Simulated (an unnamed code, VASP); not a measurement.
## Al2O3 in VASP and in the unnamed code

```
Al O
1.0
     2.78950    0.00000    0.00000
     0.00000    3.40090    0.00000
     0.00000    0.00000    7.07620
Al O
4 6
Cartesian
  2.0730 2.9211 5.8251
  2.0730 2.7698 2.0722
  0.6782 1.2207 3.9235
  0.6782 1.0694 0.6002
  0.6782 2.6951 3.0586
  0.6782 2.7596 0.7564
  2.0730 0.5138 4.3867
  0.6783 2.2143 5.3619
  2.0730 0.9946 6.6900
  -0.7165 1.0592 1.9159
```

Alike in both runs: functional PBE; k mesh 7 × 6 × 3; occupations fermi-dirac, width 0.02 eV; no spin polarisation.

The unnamed code relaxed the structure, and its values are those at the end. VASP's run is a single point on that final structure, the one shown.

```csv
,VASP,unnamed code
version,VASP 6.6.1,unnamed code
potentials or method,"VASP PAW PBE potentials, release 64 (Al, O)","plane-wave PAW, scalar-relativistic"
plane-wave cutoff (eV),600,420
valence electrons in the cell,48,48
```

|  | VASP | unnamed code | unnamed code less VASP |
| --- | --- | --- | --- |
| gap on the k mesh at the Fermi level (eV) | 5.81 | 5.82 | +0.009 |
| rms of the force components (eV/Å) | 0.012 | 0.000 | -0.0120 |

The functional is the same, so the differences come from potentials, cutoffs and numerics. The unnamed code's warnings: stress scf threshold loose.

Run times:

|  | VASP | unnamed code |
| --- | --- | --- |
| wall time | not given | 134 s |
| run on | 1 core | 1 thread |
| processor | Intel Xeon 8259CL | Intel Xeon Platinum 8259CL (Skylake/Cascade Lake) |
| launch command | `mpirun -np 1 vasp_std > vasp.out` | `dft run input.yaml --threads 1 --pin off --max-ram 3072MiB --backend cpu --events-out ev --progress --plain --runs-dir out` |

Each time is that of a single run on a host shared with other jobs, which can slow it. The unnamed code's time covers its whole relaxation, of 13 steps. The unnamed code was a development build.
